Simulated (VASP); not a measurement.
# TmH3 (Pm-3m) in VASP: further runs

Runs on TmH3. Level: PBE. Tasks: single point, relaxation of cell and atoms.

Program: VASP 6.6.1. These are calculated values, not measurements. Logs are shortened: lines on timing, memory, paths and dates and some standing lists are left out, and cuts for length are marked.

## 1. The cell of the first run

It takes space group Pm-3m (No. 221, cubic). Conventional cell: a = 3.249 Å, b = 3.249 Å, c = 3.249 Å, α = 90.00°, β = 90.00°, γ = 90.00°. Tm (site symmetry m-3m) has 12 H at 2.30 Å within 3.0 Å. H (site symmetry 4/mmm) has 4 Tm at 2.30 Å and 8 H at 2.30 Å within 3.0 Å.

The cell was generated, and may not be a known phase.

## 2. Single point, PBE

File INCAR:

```
SYSTEM = TmH3
PREC = Accurate
ENCUT = 500
EDIFF = 1E-6
ISMEAR = 0
SIGMA = 0.1
LREAL = .FALSE.
LASPH = .TRUE.
NELM = 200
ALGO = Normal
ISIF = 2
LWAVE = .FALSE.
LCHARG = .FALSE.
GGA = PE
NBANDS = 14
GGA_COMPAT = .FALSE.
LMAXMIX = 6
```

File KPOINTS:

```
Automatic mesh
0
G
  6 6 6
  0 0 0
```

File POSCAR:

```
TmH3
1.0
    3.2486254820      0.0000000000      0.0000000000
    0.0000000000      3.2486254820      0.0000000000
    0.0000000000      0.0000000000      3.2486254820
Tm H
1 3
Direct
    0.0000000000      0.0000000000      0.0000000000
    0.5000000000      0.5000000000      0.0000000000
    0.5000000000      0.0000000000      0.5000000000
    0.0000000000      0.5000000000      0.5000000000
```

Potentials or basis: VASP PAW PBE potentials, release 64 (Tm_3, H), 4f in core.

Launch:

```sh
$ cat potpaw_PBE.64/Tm_3/POTCAR potpaw_PBE.64/H/POTCAR > POTCAR
$ mpirun -np 1 vasp_std > vasp.out
```

OUTCAR:

```text
SYSTEM = TmH3
   PREC = Accurate
   ENCUT = 500
   EDIFF = 1E-6
   ISMEAR = 0
   LREAL = .FALSE.
   LASPH = .TRUE.
   NELM = 200
   ISIF = 2
   GGA = PE

 ion  position               nearest neighbor table
   1  0.000  0.000  0.000-   2 2.30   3 2.30   4 2.30   3 2.30   4 2.30   2 2.30   4 2.30   4 2.30
                             2 2.30   3 2.30   3 2.30   2 2.30
   2  0.500  0.500  0.000-   1 2.30   1 2.30   1 2.30   1 2.30
   3  0.500  0.000  0.500-   1 2.30   1 2.30   1 2.30   1 2.30
   4  0.000  0.500  0.500-   1 2.30   1 2.30   1 2.30   1 2.30

  LATTYP: Found a simple cubic cell.
 ALAT       =     3.2486254820

  Lattice vectors:

 A1 = (   3.2486254820,   0.0000000000,   0.0000000000)
 A2 = (   0.0000000000,   3.2486254820,   0.0000000000)
 A3 = (   0.0000000000,   0.0000000000,   3.2486254820)

Analysis of symmetry for initial positions (statically):
=====================================================================
 Subroutine PRICEL returns:
 Original cell was already a primitive cell.

 Routine SETGRP: Setting up the symmetry group for a
 simple cubic supercell.

 Subroutine GETGRP returns: Found 48 space group operations
 (whereof 48 operations were pure point group operations)
 out of a pool of 48 trial point group operations.

The static configuration has the point symmetry O_h .

Analysis of symmetry for dynamics (positions and initial velocities):
=====================================================================
 Subroutine PRICEL returns:
 Original cell was already a primitive cell.

 Routine SETGRP: Setting up the symmetry group for a
 simple cubic supercell.

 Subroutine GETGRP returns: Found 48 space group operations
 (whereof 48 operations were pure point group operations)
 out of a pool of 48 trial point group operations.

The dynamic configuration has the point symmetry O_h .

 Subroutine INISYM returns: Found 48 space group operations
 (whereof 48 operations are pure point group operations),
 and found     1 'primitive' translations

----------------------------------------------------------------------------------------

                                     Primitive cell

  volume of cell :      34.2846

  direct lattice vectors                    reciprocal lattice vectors
     3.248625482  0.000000000  0.000000000     0.307822495  0.000000000  0.000000000
     0.000000000  3.248625482  0.000000000     0.000000000  0.307822495  0.000000000
     0.000000000  0.000000000  3.248625482     0.000000000  0.000000000  0.307822495

  length of vectors
     3.248625482  3.248625482  3.248625482     0.307822495  0.307822495  0.307822495

  position of ions in fractional coordinates (direct lattice)
     0.000000000  0.000000000  0.000000000
     0.500000000  0.500000000  0.000000000
     0.500000000  0.000000000  0.500000000
     0.000000000  0.500000000  0.500000000

  ion indices of the primitive-cell ions
   primitive index   ion index
                 1           1
                 2           2
                 3           3
                 4           4

----------------------------------------------------------------------------------------

 KPOINTS: Automatic mesh

Automatic generation of k-mesh.
 Grid dimensions read from file:
 generate k-points for:    6    6    6

 Generating k-lattice:

  Cartesian coordinates                     Fractional coordinates (reciprocal lattice)
     0.051303749  0.000000000  0.000000000     0.166666667  0.000000000  0.000000000
     0.000000000  0.051303749  0.000000000     0.000000000  0.166666667  0.000000000
     0.000000000  0.000000000  0.051303749     0.000000000  0.000000000  0.166666667

  Length of vectors
     0.051303749  0.051303749  0.051303749

  Shift w.r.t. Gamma in fractional coordinates (k-lattice)
     0.000000000  0.000000000  0.000000000

 Subroutine IBZKPT returns following result:
 ===========================================

 Found     20 irreducible k-points:

 Following reciprocal coordinates:
            Coordinates               Weight
  0.000000  0.000000  0.000000      1.000000
  0.166667  0.000000  0.000000      6.000000
  0.333333  0.000000  0.000000      6.000000
  0.500000  0.000000  0.000000      3.000000
  0.166667  0.166667  0.000000     12.000000
  0.333333  0.166667  0.000000     24.000000
[... 12 lines left out ...]
  0.500000  0.500000  0.333333      6.000000
  0.500000  0.500000  0.500000      1.000000
   k-points           NKPTS =     20   k-points in BZ     NKDIM =     20   number of bands    NBANDS=     14
   number of dos      NEDOS =    301   number of ions     NIONS =      4
   total plane-waves  NPLWV =  13824
   dimension x,y,z NGX =    24 NGY =   24 NGZ =   24
   dimension x,y,z NGXF=    48 NGYF=   48 NGZF=   48
   ions per type =               1   3
   NGX,Y,Z   is equivalent  to a cutoff of  12.28, 12.28, 12.28 a.u.
   NGXF,Y,Z  is equivalent  to a cutoff of  24.56, 24.56, 24.56 a.u.
 SYSTEM =  TmH3
   PREC   = accura    normal or accurate (medium, high low for compatibility)
   ISTART =      0    job   : 0-new  1-cont  2-samecut
   ICHARG =      2    charge: 1-file 2-atom 10-const
   ISPIN  =      1    spin polarized calculation?
   LNONCOLLINEAR =      F non collinear calculations
   LSORBIT =      F    spin-orbit coupling
   LASPH  =      T    aspherical Exc in radial PAW
   ENCUT  =  500.0 eV  36.75 Ry    6.06 a.u.   5.92  5.92  5.92*2*pi/ulx,y,z
   NELM   =    200;   NELMIN=  2; NELMDL= -5     # of ELM steps
   EDIFF  = 0.1E-05   stopping-criterion for ELM
   LREAL  =      F    real-space projection
   EDIFFG = 0.1E-04   stopping-criterion for IOM
   NSW    =      0    number of steps for IOM
   IBRION =     -1    ionic relax: 0-MD 1-quasi-New 2-CG
   NFREE  =      0    steps in history (QN), initial steepest desc. (CG)
   ISIF   =      2    stress and relaxation
   ISYM   =      2    0-nonsym 1-usesym 2-fastsym
   POTIM  = 0.5000    time-step for ionic-motion
   TEBEG  =    0.0;   TEEND  =   0.0 temperature during run
   PSTRESS=    0.0 pullay stress
   NELECT =      12.0000    total number of electrons
   NUPDOWN=      -1.0000    fix difference up-down
   EMIN   =  10.00;   EMAX   =-10.00  energy-range for DOS
   EFERMI =   0.00;   METHOD = LEGACY
   ISMEAR =     0;   SIGMA  =   0.10  broadening in eV -4-tet -1-fermi 0-gaus
   EFERMI_NEDOS =   21; number of points for ismear=-14 and -15
   IALGO  =     38    algorithm
   IMIX   =      4    mixing-type and parameters
     AMIX     =   0.40;   BMIX     =  1.00
     AMIX_MAG =   1.60;   BMIX_MAG =  1.00
  volume/ion in A,a.u.               =       8.57        57.84
  Fermi-wavevector in a.u.,A,eV,Ry     =   1.153725  2.180224 18.110458  1.331081
  Thomas-Fermi vector in A             =   2.290367
   LORBIT       =      0    0 simple, 1 ext, 2 COOP (PROOUT), +10 PAW based schemes
   GGA     = PE    functional components
   LHFCALC =     F    Hartree Fock is set to
   AEXX    =    0.0000 exact exchange contribution
   IVDW    =     0    specifies the selected vdW correction
   LEPSILON=     F    determine dielectric tensor
   LRPA    =     F    only Hartree local field effects (RPA)
 non-spin polarized calculation
 Gauss-broadening in eV      SIGMA  =   0.10
  energy-cutoff  :      500.00
  volume of cell :       34.28
 maximum number of plane-waves:       912
 NGX is ok and might be reduce to    24
   NGX = 11   NGY = 11   NGZ = 11

 number of electron      12.0000000 magnetization

 Free energy of the ion-electron system (eV)
  ---------------------------------------------------
  ext. energy  EPLUGINS =         0.00000000
  ---------------------------------------------------
  free energy    TOTEN  =       -16.21197227 eV

  energy without entropy =      -16.21197227  energy(sigma->0) =      -16.21197227

 E-fermi :   2.8378     XC(G=0): -10.5527

 val. band max:        2.4648597814   @ k =   0.5000   0.5000   0.0000
 cond. band min:       3.2107646153   @ k =   0.5000   0.0000   0.0000
 fundamental gap:      0.7459048339
 Fermi energy:         2.8378157285

 k-point     1 :       0.0000    0.0000    0.0000
  band No.  band energies     occupation
      1     -22.1109      2.00000
      2     -22.1109      2.00000
      3     -22.1109      2.00000
      4      -6.3460      2.00000
      5       0.0327      2.00000
      6       0.0327      2.00000
      7       9.0014      0.00000
      8       9.0014      0.00000
      9       9.0014      0.00000
     10       9.6062      0.00000
     11       9.6062      0.00000
     12      11.6702      0.00000
     13      11.6702      0.00000
     14      11.6702      0.00000

 k-point     2 :       0.1667    0.0000    0.0000
  band No.  band energies     occupation
      1     -22.2860      2.00000
      2     -22.0965      2.00000
      3     -22.0965      2.00000
      4      -5.8284      2.00000
      5      -0.0430      2.00000
      6       0.4009      2.00000
      7       7.6666      0.00000
      8       7.6666      0.00000
      9       8.1976      0.00000
     10       8.9378      0.00000
     11       9.0819      0.00000
     12      11.5208      0.00000
     13      13.1534      0.00000
     14      13.1534      0.00000

 k-point     3 :       0.3333    0.0000    0.0000
  band No.  band energies     occupation
      1     -22.6183      2.00000
      2     -22.0675      2.00000
      3     -22.0675      2.00000
      4      -4.4855      2.00000
      5      -0.9046      2.00000
      6       1.4952      2.00000
      7       5.6350      0.00000
      8       6.2114      0.00000
      9       6.2114      0.00000
     10       9.2495      0.00000
     11       9.4216      0.00000
     12      11.8901      0.00000
     13      15.0354      0.00000
     14      15.0354      0.00000

 k-point     4 :       0.5000    0.0000    0.0000
  band No.  band energies     occupation
      1     -22.7764      2.00000
      2     -22.0529      2.00000
      3     -22.0529      2.00000
      4      -2.9491      2.00000
      5      -2.3801      2.00000
      6       3.2108      0.00000
      7       3.3448      0.00000
      8       5.6781      0.00000
      9       5.6781      0.00000
     10       9.3370      0.00000
     11      10.8802      0.00000
     12      12.4563      0.00000
     13      15.3711      0.00000
     14      15.9858      0.00000

 k-point     5 :       0.1667    0.1667    0.0000
  band No.  band energies     occupation
      1     -22.2812      2.00000
      2     -22.2543      2.00000
      3     -22.0822      2.00000
      4      -5.3385      2.00000
      5       0.1822      2.00000
      6       0.3809      2.00000
      7       5.8752      0.00000
      8       7.5247      0.00000
      9       8.1795      0.00000
     10       8.7048      0.00000
     11       8.9194      0.00000
[... 208 lines left out ...]
 k-point    18 :       0.5000    0.3333    0.3333
  band No.  band energies     occupation
      1     -22.6136      2.00000
      2     -22.4594      2.00000
      3     -22.4380      2.00000
      4      -2.0772      2.00000
      5      -1.1646      2.00000
      6      -1.0407      2.00000
      7       6.1517      0.00000
      8       6.5424      0.00000
      9       8.0204      0.00000
     10       9.4505      0.00000
     11      11.3166      0.00000
     12      12.0737      0.00000
     13      12.9444      0.00000
     14      14.6408      0.00000

 k-point    19 :       0.5000    0.5000    0.3333
  band No.  band energies     occupation
      1     -22.5869      2.00000
      2     -22.5869      2.00000
      3     -22.4254      2.00000
      4      -1.9983      2.00000
      5      -1.3441      2.00000
      6      -1.3441      2.00000
      7       6.3882      0.00000
      8       8.2957      0.00000
      9       8.7367      0.00000
     10       8.7367      0.00000
     11      11.0227      0.00000
     12      12.6015      0.00000
     13      13.2128      0.00000
     14      13.8426      0.00000

 k-point    20 :       0.5000    0.5000    0.5000
  band No.  band energies     occupation
      1     -22.5608      2.00000
      2     -22.5608      2.00000
      3     -22.5608      2.00000
      4      -1.7426      2.00000
      5      -1.7426      2.00000
      6      -1.7426      2.00000
      7       7.3063      0.00000
      8       9.6038      0.00000
      9       9.6038      0.00000
     10       9.6038      0.00000
     11      11.0967      0.00000
     12      11.0967      0.00000
     13      13.2618      0.00000
     14      13.2618      0.00000

------------------------ aborting loop because EDIFF is reached ----------------------------------------

  FORCE on cell =-STRESS in cart. coord.  units (eV):
  Direction    XX          YY          ZZ          XY          YZ          ZX
  --------------------------------------------------------------------------------------
  -------------------------------------------------------------------------------------
  Total        0.0006574      0.0006574      0.0006574     -0.0000000     -0.0000000     -0.0000000
  in kB        0.0307201      0.0307201      0.0307201     -0.0000000     -0.0000000     -0.0000000
  external PRESSURE =       0.0307201 kB  Pullay stress =       0.0000000 kB

 VOLUME and BASIS-vectors are now :
 -----------------------------------------------------------------------------
  energy-cutoff  :      500.00
  volume of cell :       34.28
      direct lattice vectors                 reciprocal lattice vectors
     3.248625482  0.000000000  0.000000000     0.307822495  0.000000000  0.000000000
     0.000000000  3.248625482  0.000000000     0.000000000  0.307822495  0.000000000
     0.000000000  0.000000000  3.248625482     0.000000000  0.000000000  0.307822495

 POSITION                                       TOTAL-FORCE (eV/Angst)
 -----------------------------------------------------------------------------------
      0.00000      0.00000      0.00000         0.000000      0.000000      0.000000
      1.62431      1.62431      0.00000         0.000000      0.000000      0.000000
      1.62431      0.00000      1.62431         0.000000      0.000000      0.000000
      0.00000      1.62431      1.62431         0.000000      0.000000      0.000000
 -----------------------------------------------------------------------------------
    total drift:                                0.000000     -0.000000     -0.000000

  FREE ENERGIE OF THE ION-ELECTRON SYSTEM (eV)
  ---------------------------------------------------
  free  energy   TOTEN  =       -16.2119722698 eV

  energy  without entropy=      -16.2119722684  energy(sigma->0) =      -16.21197227
```

Run time: 14 s. Hardware: 1 thread of Intel Xeon 8259CL, shared host; peak memory 0.14 GiB.

What came out:

- Free energy: -16.2120 eV
- Pressure: 0.0 GPa
- Band gap on the k mesh: zero (bands 6 and 7 overlap by 0.75 eV)

Caveat: spin-orbit coupling is left out, which moves the levels of the heavy elements; the 4f electrons are frozen in the core, so they carry no moment and show no levels.

## 3. Single point, PBE

This run uses another cell than the first one, of 12.28 Å³/atom.

File INCAR:

```
SYSTEM = TmH3
  PREC = Accurate
  ENCUT = 500
  EDIFF = 1E-6
  ISMEAR = 0
  SIGMA = 0.1
  LREAL = .False.
  LASPH = .True.
  NELM = 200
  ALGO = Normal
  ISIF = 2
  LWAVE = .False.
  LCHARG = .False.
  GGA = PE
  NBANDS = 14
  GGA_COMPAT = .False.
  LMAXMIX = 6
```

File KPOINTS:

```
regular mesh
0
Gamma
  6 6 6
  0 0 0
```

File POSCAR:

```
TmH3
1.0
    3.6620516000      0.0000000000      0.0000000000
    0.0000000000      3.6620516000      0.0000000000
    0.0000000000      0.0000000000      3.6620516000
Tm H
1 3
Direct
    0.0000000000      0.0000000000      0.0000000000
    0.5000000000      0.5000000000      0.0000000000
    0.5000000000      0.0000000000      0.5000000000
    0.0000000000      0.5000000000      0.5000000000
```

Potentials or basis: VASP PAW PBE potentials, release 64 (Tm_3, H), 4f in core.

Launch:

```sh
$ cat potpaw_PBE.64/Tm_3/POTCAR potpaw_PBE.64/H/POTCAR > POTCAR
$ mpirun -np 1 vasp_std > vasp.out
```

Wall time 27 s (1 thread of Intel Xeon 8259CL, shared host); peak memory 0.16 GiB.

Results (log left out):

- Free energy: -15.1864 eV
- Pressure: -17.1 GPa
- Band gap on the k mesh: zero (bands 6 and 7 overlap by 0.66 eV)

Levels at points of the mesh, in eV from the Fermi level:
```tsv
k point	band 4	band 5	band 6	band 7	band 8	band 9
(0.00, 0.00, 0.00)	-7.24	-1.91	-1.91	4.40	4.40	4.40
(0.50, 0.00, 0.00)	-4.62	-4.39	0.33	0.66	2.43	2.43
(0.50, 0.50, 0.00)	-3.81	-2.41	-2.41	-0.33	2.86	2.86
(0.50, 0.50, 0.50)	-3.25	-3.25	-3.25	4.52	4.52	4.52
```

Caveat: the cell stands under tension; spin-orbit coupling is left out, which moves the levels of the heavy elements; the 4f electrons are frozen in the core, so they carry no moment and show no levels. Spin polarisation is off, so any magnetic state and its effect on volume and gap are missing.

(Part 1 of 2 ends here.)

The gap in the log of VASP goes by the Fermi energy; the results here count the filled bands.